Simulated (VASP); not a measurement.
Here is a VASP 6.6.1 calculation.

Contents of INCAR:

```
  PREC = Accurate
  ENCUT = 600
  EDIFF = 1E-6
  ISMEAR = 0
  SIGMA = 0.1
  LREAL = Auto
  LASPH = True
  NELM = 100
  ALGO = Normal
  ISIF = 3
  LWAVE = False
  LCHARG = False
  GGA = PE
  IBRION = 2
  NSW = 70
  EDIFFG = -0.04
  ISYM = 0
```

The input KPOINTS:

```
Automatic mesh
0
Gamma
  2 2 2
  0.5 0.5 0.5
```

The input POSCAR:

```
Ca9Mg2Si5
1.0
    7.9533746400      0.0000000000      0.0000000000
    0.0000000000      7.9533746400      0.0000000000
    0.0000000000      0.0000000000      7.9533746400
Mg Si Ca
2 5 9
Direct
    0.0021789650      0.0008840571      0.0016362747
    0.7550370312      0.7532877827      0.2518245959
    0.4976071680      0.0020787799      0.9997006056
    0.2568363042      0.2479358473      0.2510912782
    0.4983892299      0.0045745889      0.4995738154
    0.0000438930      0.4922601157      0.5020504519
    0.2530954720      0.7549901211      0.2488418566
    0.0001980227      0.4951458823      0.9988185840
    0.0003010678      0.0007355628      0.5110423646
    0.4997096621      0.5014722364      0.9982582937
    0.7475601685      0.2526503033      0.2501722497
    0.2511891266      0.2490292555      0.7515976107
    0.4907049112      0.5007090790      0.5044295394
    0.7492227133      0.2529557128      0.7535223728
    0.2503299856      0.7489748714      0.7475354867
    0.7510814121      0.7507511721      0.7536338309
```

Potentials or basis: VASP PAW PBE potentials, release 64 (Mg, Si, Ca_sv).

Run with:

```sh
$ cat potpaw_PBE.64/Mg/POTCAR potpaw_PBE.64/Si/POTCAR potpaw_PBE.64/Ca_sv/POTCAR > POTCAR
$ mpirun -np 1 vasp_std > vasp.out
```

Predict the relaxed volume.

27.48 Å³/atom.

What does it give for the band gap on the k mesh?

0.09 eV.

Estimate the relaxed cell.

a = 7.411 Å, b = 6.898 Å, c = 8.624 Å, α = 91.96°, β = 91.29°, γ = 93.41°.

Forces in eV/Å, atoms in the order of the input:
```
Mg   0.032  0.008  0.011
Mg   0.010  0.002 -0.002
Si  -0.011  0.014  0.011
Si  -0.021  0.014 -0.004
Si   0.022 -0.001 -0.015
Si  -0.025  0.004 -0.017
Si   0.012  0.004  0.012
Ca  -0.017 -0.013  0.000
Ca   0.026 -0.002 -0.007
Ca   0.017  0.006 -0.014
Ca   0.008 -0.026 -0.009
Ca  -0.031 -0.004  0.010
Ca  -0.013 -0.012 -0.005
Ca  -0.010 -0.024 -0.005
Ca  -0.010  0.027  0.019
Ca   0.013  0.004  0.013
```

Caveat: a shifted mesh leaves out Γ, where band edges can lie. A k mesh can miss the band edges.

Cost: the PBE cell relaxation behind this (16 atoms in its input) needed 72 min of wall time on one MPI rank of Intel Xeon 6975P-C (Granite Rapids). The host was shared, so the time is rough.
